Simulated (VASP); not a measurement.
A run of VASP 6.6.1 is set up as follows.

INCAR

```
  ALGO = Fast
  EDIFF = 1E-6
  ENCUT = 520
  GGA = PE
  ISIF = 2
  ISMEAR = 0
  LASPH = T
  LCHARG = F
  LREAL = F
  LWAVE = F
  NBANDS = 38
  NELM = 60
  PREC = Accurate
  SIGMA = 0.1
```

File KPOINTS:

```
k-points
0
Gamma
  8 6 6
```

POSCAR

```
Zr3Cd2
1.0
    5.2117885728      0.0000000000      0.0000000000
    0.0000000000      5.5945692196      0.0000000000
   -0.2518215638      0.0000000000      5.5960347513
Zr Cd
3 2
Direct
    0.0000000000      0.0000000000      0.5000000000
    0.0000000000      0.5000000000      0.0000000000
    0.0000000000      0.0000000000      0.0000000000
    0.5000000000      0.5000000000      0.5000000000
    0.0000000000      0.5000000000      0.5000000000
```

Potentials or basis: VASP PAW PBE potentials, release 64 (Zr_sv, Cd).

Run with:

```console
$ cat potpaw_PBE.64/Zr_sv/POTCAR potpaw_PBE.64/Cd/POTCAR > POTCAR
$ mpirun -np 1 vasp_std > vasp.out
```

Task: Predict the pressure.

Result: 0.1 GPa.

Task: Estimate the band gap on the k mesh.

Result: Zero (bands 30 and 31 overlap by 0.88 eV).

Stress tensor (GPa, compression positive):
```
 0.27  0.00 -0.40
 0.00  0.13  0.00
-0.40  0.00 -0.02
```

Caveat: the cell differs from its parent crystal (shear of c along a, cell held: -4.5 %).

Run time: the PBE single point behind this (5 atoms in its input) needed 23 min of wall time on one MPI rank of virtual AMD Turin. The host was shared with other jobs.
